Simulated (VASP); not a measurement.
Here is a VASP 6.6.1 calculation.

Contents of INCAR:

```
ALGO     = Normal         # electronic algorithm
EDIFF    = 1E-7           # SCF threshold, eV
ENCUT    = 520            # plane-wave cutoff, eV
GGA      = PE             # functional
ISIF     = 2              # what is computed and relaxed
ISMEAR   = 0              # smearing method
LASPH    = True           # aspherical terms in the spheres
LCHARG   = True           # write CHGCAR
LELF     = True           # ELF
LREAL    = Auto         
LVHAR    = True         
LWAVE    = False          # write WAVECAR
NBANDS   = 30             # bands
NELM     = 100            # most SCF steps
PREC     = Accurate       # precision mode
SIGMA    = 0.1            # smearing width, eV
```

The input KPOINTS:

```
k-points
0
Gamma
  5 5 3
```

The input POSCAR:

```
Be16H
1.0
   -2.2900000000     -3.9663960000      0.0000000000
    3.4350000000     -1.9831980000      0.0000000000
    0.0000000000      0.0000000000      7.1768600000
Be H
16 1
Direct
    0.7508174042      0.5016331457     -0.0006775944
    0.5072092261      0.3391342439      0.2533404581
    0.7506216210      0.5013329002      0.5028339692
    0.5009086337      0.3353623788      0.7506357934
    0.5072826039     -0.0056992247     -0.0033541131
    0.2501178171      0.8257035811      0.2530587193
    0.5009071373     -0.0014386188      0.4994012702
    0.2505083371      0.8379388914      0.7479144083
    0.2501006334      0.5089203640     -0.0030970369
   -0.0063810923      0.3383645702      0.2532327508
    0.2505078385      0.4962579185      0.5021179179
    0.0001993615      0.3353393123      0.7505792227
   -0.0064656480     -0.0049191657     -0.0032661916
    0.7508186267      0.8322124178      0.2505243240
    0.0002013203     -0.0014096001      0.4994454399
    0.7506207670      0.8324225783      0.7471683996
    0.2515664917      0.1682795534      0.1253860323
```

Potentials or basis: VASP PAW PBE potentials, release 64 (Be, H).

Run with:

```bash
$ cat potpaw_PBE.64/Be/POTCAR potpaw_PBE.64/H/POTCAR > POTCAR
$ mpirun -np 1 vasp_std > vasp.out
```

Problem. What does it give for the largest force?

Solution. 0.012 eV/Å.

Problem. Estimate the pressure.

Solution. -0.2 GPa.

Stress tensor (GPa, compression positive):
```
 0.36  0.89  0.01
 0.89  1.39 -0.01
 0.01 -0.01 -2.22
```

The PBE single point behind this (17 atoms in its input) needed 1.7 min on one MPI rank of Intel Xeon 6975P-C (Granite Rapids). The host was shared, so the time is rough.
